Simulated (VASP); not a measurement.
# Ba (Fm-3m) in VASP: single point with r2SCAN

Aim: the single point of Ba with r2SCAN.

All numbers are computed with VASP 6.6.1; they aren't measurements. Logs are shortened: lines on timing, memory, paths and dates and some standing lists are left out, and cuts for length are marked.

## 1. The cell of the first run

The structure is cubic, space group Fm-3m (No. 225). Conventional cell: a = 6.449 Å, b = 6.449 Å, c = 6.449 Å, α = 90.00°, β = 90.00°, γ = 90.00°.

This isn't the form of Ba at room conditions, which is bcc.

## 2. Single point, r2SCAN

Input file POSCAR:

```
Ba
1.0
    0.0000000000      3.2246620491      3.2246620491
    3.2246620491      0.0000000000      3.2246620491
    3.2246620491      3.2246620491      0.0000000000
Ba
1
Direct
    0.0000000000      0.0000000000      0.0000000000
```

Input file INCAR.step1:

```
SYSTEM = Ba
PREC = Accurate
ENCUT = 550
ISMEAR = -1
SIGMA = 0.1
LREAL = .FALSE.
LASPH = .TRUE.
NELM = 120
NBANDS = 11
GGA = PE
ALGO = Normal
EDIFF = 1E-5
LWAVE = .TRUE.
LCHARG = .FALSE.
GGA_COMPAT = .FALSE.
```

Input file INCAR.step2:

```
SYSTEM = Ba
PREC = Accurate
ENCUT = 550
EDIFF = 1E-6
ISMEAR = -1
SIGMA = 0.1
LREAL = .FALSE.
LASPH = .TRUE.
NELM = 120
ALGO = Normal
ISIF = 2
LWAVE = .FALSE.
LCHARG = .FALSE.
METAGGA = R2SCAN
LMIXTAU = .TRUE.
NBANDS = 11
ISTART = 1
GGA_COMPAT = .FALSE.
```

Input file KPOINTS:

```
regular mesh
0
G
  11 11 11
  0 0 0
```

Potentials or basis: VASP PAW PBE potentials, release 64 (Ba_sv).

On the command line:

```console
> cat potpaw_PBE.64/Ba_sv/POTCAR > POTCAR
> cp INCAR.step1 INCAR
> mpirun -np 1 vasp_std > vasp.out
> cp INCAR.step2 INCAR
> mpirun -np 1 vasp_std > vasp.out
```

OUTCAR:

```text
SYSTEM = Ba
   PREC = Accurate
   ENCUT = 550
   EDIFF = 1E-6
   ISMEAR = -1
   LREAL = .FALSE.
   LASPH = .TRUE.
   NELM = 120
   ISIF = 2
   METAGGA = R2SCAN
   ISTART = 1

 ion  position               nearest neighbor table
   1  0.000  0.000  0.000-

  LATTYP: Found a face centered cubic cell.
 ALAT       =     6.4493240982

  Lattice vectors:

 A1 = (   0.0000000000,   3.2246620491,   3.2246620491)
 A2 = (   3.2246620491,   0.0000000000,   3.2246620491)
 A3 = (   3.2246620491,   3.2246620491,   0.0000000000)

Analysis of symmetry for initial positions (statically):
=====================================================================
 Subroutine PRICEL returns:
 Original cell was already a primitive cell.

 Routine SETGRP: Setting up the symmetry group for a
 face centered cubic supercell.

 Subroutine GETGRP returns: Found 48 space group operations
 (whereof 48 operations were pure point group operations)
 out of a pool of 48 trial point group operations.

The static configuration has the point symmetry O_h .

Analysis of symmetry for dynamics (positions and initial velocities):
=====================================================================
 Subroutine PRICEL returns:
 Original cell was already a primitive cell.

 Routine SETGRP: Setting up the symmetry group for a
 face centered cubic supercell.

 Subroutine GETGRP returns: Found 48 space group operations
 (whereof 48 operations were pure point group operations)
 out of a pool of 48 trial point group operations.

The dynamic configuration has the point symmetry O_h .

 Subroutine INISYM returns: Found 48 space group operations
 (whereof 48 operations are pure point group operations),
 and found     1 'primitive' translations

----------------------------------------------------------------------------------------

                                     Primitive cell

  volume of cell :      67.0629

  direct lattice vectors                    reciprocal lattice vectors
     0.000000000  3.224662049  3.224662049    -0.155055008  0.155055008  0.155055008
     3.224662049  0.000000000  3.224662049     0.155055008 -0.155055008  0.155055008
     3.224662049  3.224662049  0.000000000     0.155055008  0.155055008 -0.155055008

  length of vectors
     4.560360804  4.560360804  4.560360804     0.268563152  0.268563152  0.268563152

  position of ions in fractional coordinates (direct lattice)
     0.000000000  0.000000000  0.000000000

  ion indices of the primitive-cell ions
   primitive index   ion index
                 1           1

[... 78 lines left out ...]
   ISYM   =      2    0-nonsym 1-usesym 2-fastsym
   POTIM  = 0.5000    time-step for ionic-motion
   TEBEG  =    0.0;   TEEND  =   0.0 temperature during run
   PSTRESS=    0.0 pullay stress
   NELECT =      10.0000    total number of electrons
   NUPDOWN=      -1.0000    fix difference up-down
   EMIN   =  10.00;   EMAX   =-10.00  energy-range for DOS
   EFERMI =   0.00;   METHOD = LEGACY
   ISMEAR =    -1;   SIGMA  =   0.10  broadening in eV -4-tet -1-fermi 0-gaus
   EFERMI_NEDOS =   21; number of points for ismear=-14 and -15
   IALGO  =     38    algorithm
   IMIX   =      4    mixing-type and parameters
     AMIX     =   0.40;   BMIX     =  1.00
     AMIX_MAG =   1.60;   BMIX_MAG =  1.00
  volume/ion in A,a.u.               =      67.06       452.56
  Fermi-wavevector in a.u.,A,eV,Ry     =   0.868122  1.640512 10.253831  0.753635
  Thomas-Fermi vector in A             =   1.986755
   LORBIT       =      0    0 simple, 1 ext, 2 COOP (PROOUT), +10 PAW based schemes
   METAGGA = R2SCAN    functional components
   LHFCALC =     F    Hartree Fock is set to
   AEXX    =    0.0000 exact exchange contribution
   IVDW    =     0    specifies the selected vdW correction
   LEPSILON=     F    determine dielectric tensor
   LRPA    =     F    only Hartree local field effects (RPA)
 non-spin polarized calculation
  energy-cutoff  :      550.00
  volume of cell :       67.06
 maximum number of plane-waves:      1989
   NGX = 17   NGY = 17   NGZ = 17

 number of electron      10.0000000 magnetization

 Free energy of the ion-electron system (eV)
  ---------------------------------------------------
  ext. energy  EPLUGINS =         0.00000000
  ---------------------------------------------------
  free energy    TOTEN  =       -26.42482569 eV

  energy without entropy =      -26.37198854  energy(sigma->0) =      -26.39840712

 E-fermi :   1.5922     XC(G=0):  -7.6237

 val. band max:        1.5648804012   @ k =  -0.4545   0.4545   0.0000
 cond. band min:       1.6005743934   @ k =  -0.2727   0.3636   0.0909
 fundamental gap:      0.0356939922
 Fermi energy:         1.5922338664

 k-point     1 :       0.0000    0.0000    0.0000
  band No.  band energies     occupation
      1     -28.4861      2.00000
      2     -13.0504      2.00000
      3     -13.0504      2.00000
      4     -13.0504      2.00000
      5      -1.3393      2.00000
      6       3.5372      0.00000
      7       3.5372      0.00000
      8       3.5372      0.00000
      9       5.0592      0.00000
     10       5.0592      0.00000
     11       7.6529      0.00000
[... 309 lines left out ...]
 k-point    24 :      -0.1818    0.1818    0.0000
  band No.  band energies     occupation
      1     -28.4640      2.00000
      2     -13.2696      2.00000
      3     -13.1405      2.00000
      4     -13.0753      2.00000
      5      -0.0080      2.00000
      6       2.4940      0.00024
      7       3.2292      0.00000
      8       4.1149      0.00000
      9       4.2458      0.00000
     10       5.8118      0.00000
     11       8.7195      0.00000

 [... further k-points ...]

------------------------ aborting loop because EDIFF is reached ----------------------------------------

  FORCE on cell =-STRESS in cart. coord.  units (eV):
  Direction    XX          YY          ZZ          XY          YZ          ZX
  --------------------------------------------------------------------------------------
  -------------------------------------------------------------------------------------
  Total        0.0214610      0.0214610      0.0214610     -0.0000000     -0.0000000      0.0000000
  in kB        0.5127165      0.5127165      0.5127165     -0.0000000     -0.0000000      0.0000000
  external PRESSURE =       0.5127165 kB  Pullay stress =       0.0000000 kB

 VOLUME and BASIS-vectors are now :
 -----------------------------------------------------------------------------
  energy-cutoff  :      550.00
  volume of cell :       67.06
      direct lattice vectors                 reciprocal lattice vectors
     0.000000000  3.224662049  3.224662049    -0.155055008  0.155055008  0.155055008
     3.224662049  0.000000000  3.224662049     0.155055008 -0.155055008  0.155055008
     3.224662049  3.224662049  0.000000000     0.155055008  0.155055008 -0.155055008

 POSITION                                       TOTAL-FORCE (eV/Angst)
 -----------------------------------------------------------------------------------
      0.00000      0.00000      0.00000         0.000000      0.000000      0.000000
 -----------------------------------------------------------------------------------
    total drift:                               -0.000000      0.000000      0.000000

  FREE ENERGIE OF THE ION-ELECTRON SYSTEM (eV)
  ---------------------------------------------------
  free  energy   TOTEN  =       -26.4248256915 eV

  energy  without entropy=      -26.3719885446  energy(sigma->0) =      -26.39840712
```

It took 1.9 min on 1 thread of Intel Xeon 8481C, shared host; peak memory 0.23 GiB.

Results:

| Property | Result |
| --- | --- |
| Free energy | -26.4248 eV |
| Pressure | 0.1 GPa |
| Band gap on the k mesh | zero (bands 5 and 6 overlap by 0.06 eV) |

Caveat: the PAW data sets were made with another functional, which shifts forces and pressure a little; spin-orbit coupling is left out, which moves the levels of the heavy elements.

The gap in the log of VASP goes by the Fermi energy; the results here count the filled bands.